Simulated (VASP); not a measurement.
A run of VASP 6.6.1:

Contents of INCAR:

```
SYSTEM = InSb
PREC = Accurate
ENCUT = 400
EDIFF = 1E-6
ISMEAR = 0
SIGMA = 0.02
LREAL = .FALSE.
LASPH = .TRUE.
NELM = 120
ALGO = Normal
ISIF = 2
LWAVE = .FALSE.
LCHARG = .FALSE.
LDIPOL = .TRUE.
IDIPOL = 3
DIPOL = 0.5 0.5 0.500
GGA = PE
IVDW = 12
NBANDS = 16
GGA_COMPAT = .FALSE.
NELMDL = -8
```

File KPOINTS:

```
Automatic mesh
0
G
  6 6 1
  0 0 0
```

File POSCAR:

```
InSb
1.0
    4.7374612013      0.0000000000      0.0000000000
   -2.3687306006      4.1027617497      0.0000000000
    0.0000000000      0.0000000000     28.0000000000
In Sb
1 1
Direct
    0.3333333333      0.6666666667      0.5130602373
    0.6666666667      0.3333333333      0.4869397627
```

Potentials or basis: VASP PAW PBE potentials, release 64 (In_d, Sb).

Run with:

```sh
$ cat potpaw_PBE.64/In_d/POTCAR potpaw_PBE.64/Sb/POTCAR > POTCAR
$ mpirun -np 1 vasp_std > vasp.out
```

Hardware: 1 thread of Intel(R) Xeon(R) Processor (Emerald Rapids), with other jobs on the host.

**Question.** Estimate the wall time of this run.

**Answer.** It took 72 s on 1 thread of Intel(R) Xeon(R) Processor (Emerald Rapids), with other jobs on the host, peak memory 0.47 GiB. Counts: scf iterations 25, k points 7.
